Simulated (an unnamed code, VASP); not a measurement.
One calculation of V3Se4F, two programs

```xyz
8
Lattice="5.4221 0.0000 0.0000 -2.7111 4.6957 0.0000 0.0000 0.0000 7.2620" Properties=species:S:1:pos:R:3 pbc="T T T"
V     2.7111    0.0000    0.0000
V    -1.3555    2.3479    0.0000
V     1.3555    2.3479    0.0000
Se    2.7111    0.0000    3.6310
Se   -1.3555    2.3479    3.6310
Se    1.3555    2.3479    3.6310
Se    0.0000    0.0000    3.6310
F     0.0000    0.0000    0.0000
```

Alike in both runs: task relaxation of cell and atoms; functional PBE; k mesh 3 × 3 × 2; occupations gaussian, width 0.15 eV; collinear spin.

|  | VASP | unnamed code |
| --- | --- | --- |
| version | VASP 6.6.1 | unnamed code |
| potentials or method | VASP PAW PBE potentials, release 64 (V_sv, Se, F) | scalar-relativistic, plane waves, PAW |
| plane-wave cutoff (eV) | 600 | 420 |
| valence electrons in the cell | 70 | 110 |

VASP gave:

- gap on the k mesh at the Fermi level, each at its own relaxed structure (eV): none
- net moment per atom (μB): 0.00
- size of the moment on the site where the two differ most (μB): 0.00
- relaxed volume (Å³/atom): 17.96
- relaxed length of the cell vector where the two differ most in proportion (Å): 5.911

**Question.** Which values does the unnamed code return?

**Answer.** gap on the k mesh at the Fermi level, each at its own relaxed structure (eV): none; net moment per atom (μB): 0.94; size of the moment on the site where the two differ most (μB): 2.06; relaxed volume (Å³/atom): 20.27; relaxed length of the cell vector where the two differ most in proportion (Å): 6.255.

The net moments are unlike, so the other rows may belong to different states. Site moments also hang on the region over which each program counts them. A gap of «none» marks a metal or a gap that the smearing closes. VASP's potentials hold 70 valence electrons a cell and the unnamed code's 110, so a difference there can come from the potentials and not from the codes.

The k mesh is coarse, so the values compare programs but aren't converged. Noted on VASP's run: the volume moved by over 15 %.

Time and hardware:

- unnamed code: 245 s of wall time on 1 thread of an Arm Neoverse V1, started by `dft run input.yaml --threads 1 --pin off --max-ram 2560MiB --backend cpu --events-out ev --progress --plain --runs-dir out`.

Each time is that of a single run on a host shared with other jobs, which can slow it. The unnamed code's time covers its whole relaxation, of 14 steps. The unnamed code was a development build.
